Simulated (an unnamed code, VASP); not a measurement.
**BaBi: VASP beside the unnamed code**

```
Ba Bi
1.0
     2.94923    1.70274    2.74306
    -2.94923    1.70274    2.74306
     0.00000   -3.40548    2.74306
Ba Bi
1 1
Direct
  0.00000 0.00000 0.00000
  0.50000 0.50000 0.50000
```

Alike in both runs: task relaxation of cell and atoms; functional PBE; k mesh 12 × 12 × 12; occupations gaussian, width 0.1 eV; no spin polarisation.

|  | VASP | unnamed code |
| --- | --- | --- |
| version | VASP 6.6.1 | unnamed code |
| potentials or method | VASP PAW PBE potentials, release 64 (Ba_sv, Bi_d) | scalar-relativistic, plane waves, PAW |
| plane-wave cutoff (eV) | 600 | 420 |
| valence electrons in the cell | 25 | 25 |

VASP gave:

| Item | Value |
| --- | --- |
| gap on the k mesh at the Fermi level, each at its own relaxed structure (eV) | none |
| relaxed volume (Å³/atom) | 41.01 |
| relaxed length of the cell vector where the two differ most in proportion (Å) | 4.346 |

Question: What did the unnamed code give for the same quantities?

Answer: gap on the k mesh at the Fermi level, each at its own relaxed structure (eV): none; relaxed volume (Å³/atom): 40.54; relaxed length of the cell vector where the two differ most in proportion (Å): 4.328.

A gap of «none» marks a metal or a gap that the smearing closes.

Neither program's run includes spin-orbit coupling.

Cost of the runs:

- unnamed code: 136 s of wall time on 1 thread of an Arm Neoverse V2, started by `dft run input.yaml --threads 1 --pin off --max-ram 2560MiB --backend cpu --events-out ev --progress --plain --runs-dir out`.

Each run was timed once on a shared host, so it is rough. The unnamed code's time covers its whole relaxation, of 9 steps. The unnamed code was a development build. These times show the scale of the cost.
